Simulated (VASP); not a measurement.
## Cr: single point with PBE

Crystal: Cr.

```
Cr
1.0
     2.96174    0.00000    0.00000
     0.00000    2.96174    0.00000
     0.00000    0.00000    2.78779
Cr
2
Direct
  0.00000 0.00000 0.00000
  0.50000 0.50000 0.50000
```

This cell differs from its parent crystal: biaxial strain in the a-b plane: +4.0 %, then relaxed in part.

```
Program                : VASP 6.6.1
Task                   : single point
Functional             : PBE
Potentials or basis    : VASP PAW PBE potentials, release 64 (Cr_pv)
Cutoff                 : 520 eV
k mesh                 : 18 × 18 × 18
Occupations            : gaussian, width 0.1 eV
Spin                   : no spin polarisation
Dipole correction      : no
Further INCAR settings : ALGO = Fast; EDIFF = 1e-06; NBANDS = 19
```

| Quantity | Value |
| --- | --- |
| Pressure | -12.7 GPa |
| Band gap on the k mesh | zero (bands 12 and 13 overlap by 1.62 eV) |

Stress tensor (GPa, compression positive):
```
-18.94   0.00   0.00
  0.00 -18.94   0.00
  0.00   0.00  -0.37
```

Levels at points of the mesh, in eV from the Fermi level:
```
           k point  band 10  band 11  band 12  band 13  band 14  band 15
(0.00, 0.00, 0.00)    -1.15    -0.67    -0.67     0.78     1.28     2.22
(0.50, 0.00, 0.00)    -1.71    -0.49    -0.49    -0.10    -0.10     0.70
(0.50, 0.50, 0.00)    -1.88     0.63     0.63     0.70     0.70     1.20
(0.00, 0.00, 0.50)    -1.52    -0.57    -0.57    -0.57    -0.57     0.51
(0.50, 0.00, 0.50)    -2.45     1.05     1.05     1.17     1.17     1.60
(0.50, 0.50, 0.50)    -2.28    -2.03    -2.03     1.29     1.29     1.55
```

It took 9.4 min on 1 thread of AMD EPYC 7571, with other jobs on the host, peak memory 0.27 GiB.

Caveat: the cell differs from its parent crystal (biaxial strain in the a-b plane: +4.0 %, then relaxed in part); the stress differs along the axes, from -19 to -0 GPa; the run has no spin polarisation. Spin polarisation is off, so any magnetic state and its effect on volume and gap are missing.
